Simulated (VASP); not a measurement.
A run of VASP 6.6.1 is set up as follows.

Contents of INCAR:

```
SYSTEM = Ba2Al
PREC = Accurate
ENCUT = 600
EDIFF = 1E-6
ISMEAR = 0
SIGMA = 0.1
LREAL = .FALSE.
LASPH = .TRUE.
NELM = 80
ALGO = Fast
ISIF = 3
LWAVE = .FALSE.
LCHARG = .FALSE.
GGA = PE
IBRION = 2
NSW = 100
EDIFFG = -0.01
```

KPOINTS

```
regular mesh
0
G
  10 10 10
  0 0 0
```

Contents of POSCAR:

```
Ba2Al
1.0
    0.0000000000      4.1550837289      4.1550837289
    4.1550837289      0.0000000000      4.1550837289
    4.1550837289      4.1550837289      0.0000000000
Ba Al
2 1
Direct
    0.2500000000      0.2500000000      0.2500000000
    0.7500000000      0.7500000000      0.7500000000
    0.0000000000      0.0000000000      0.0000000000
```

Potentials or basis: VASP PAW PBE potentials, release 64 (Ba_sv, Al).

Run with:

```console
$ cat potpaw_PBE.64/Ba_sv/POTCAR potpaw_PBE.64/Al/POTCAR > POTCAR
$ mpirun -np 1 vasp_std > vasp.out
```

(1) Estimate the band gap on the k mesh.

(2) What does it give for the relaxed cell?

(3) Predict the relaxed volume.

## Answers

(1) zero (an odd number of electrons rules out a gap without spin polarisation).

(2) a = 5.905 Å, b = 5.905 Å, c = 5.905 Å, α = 60.00°, β = 60.00°, γ = 60.00°.

(3) 48.53 Å³/atom.

Caveat: spin-orbit coupling is left out, which moves the levels of the heavy elements.

The PBE cell relaxation behind this (3 atoms in its input) took 7.1 min (wall time) on one MPI rank of Intel Xeon Platinum 8259CL (Skylake/Cascade Lake). The host was shared with other jobs, which can slow a run.
